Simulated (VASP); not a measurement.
Set up this calculation in VASP 6.6.1, as the native input.

- Task: relaxation of cell and atoms
- Functional: PBE
- Potentials or basis: VASP PAW PBE potentials, release 64 (Be)
- Cutoff: 600 eV
- k mesh: 21 × 21 × 21
- Occupations: fermi-dirac, width 0.08 eV
- Spin: no spin polarisation
- Target pressure: 11 GPa
- Dipole correction: no
- Further INCAR settings: ALGO = Normal; EDIFF = 1e-06; IBRION = 2; EDIFFG = -0.005; NSW = 60; ISIF = 3

The structure of Be lies in POSCAR:

```
Be
1.0
    0.0000000000      1.5373903778      1.5373903778
    1.5373903778      0.0000000000      1.5373903778
    1.5373903778      1.5373903778      0.0000000000
Be
1
Direct
    0.0000000000      0.0000000000      0.0000000000
```

This isn't the form of Be at room conditions, which is hcp.

One way to write it, as run:

INCAR

```
SYSTEM = Be
PREC = Accurate
ENCUT = 600
EDIFF = 1E-6
ISMEAR = -1
SIGMA = 0.08
LREAL = .FALSE.
LASPH = .TRUE.
NELM = 60
ALGO = Normal
ISIF = 3
LWAVE = .FALSE.
LCHARG = .FALSE.
GGA = PE
IBRION = 2
NSW = 60
EDIFFG = -0.005
PSTRESS = 110.0
```

KPOINTS

```
regular mesh
0
G
  21 21 21
  0 0 0
```

Potentials or basis: VASP PAW PBE potentials, release 64 (Be).

Command:

```console
$ cat potpaw_PBE.64/Be/POTCAR > POTCAR
$ mpirun -np 1 vasp_std > vasp.out
```

Results of the run:

| Quantity | Value |
| --- | --- |
| Relaxed volume | 7.28 Å³/atom |
| Relaxed cell | a = 2.175 Å, b = 2.175 Å, c = 2.175 Å, α = 60.00°, β = 60.00°, γ = 60.00° |
| Space group after relaxing (to 0.1 Å) | Fm-3m (No. 225) |
| Energy change on relaxing (the run minimises the enthalpy) | -0.8 meV/atom |
| Ionic steps | 2 |
| Pressure after relaxing | 11.0 GPa |
| Band gap on the k mesh | zero (bands 1 and 2 overlap by 0.53 eV) |

Caveat: the cell is relaxed towards a set pressure, so the run minimises the enthalpy, not the energy.

Run time: 15 s on 1 thread of Oxide Virtual Turin-like Processor (shared host), peak memory 0.08 GiB.
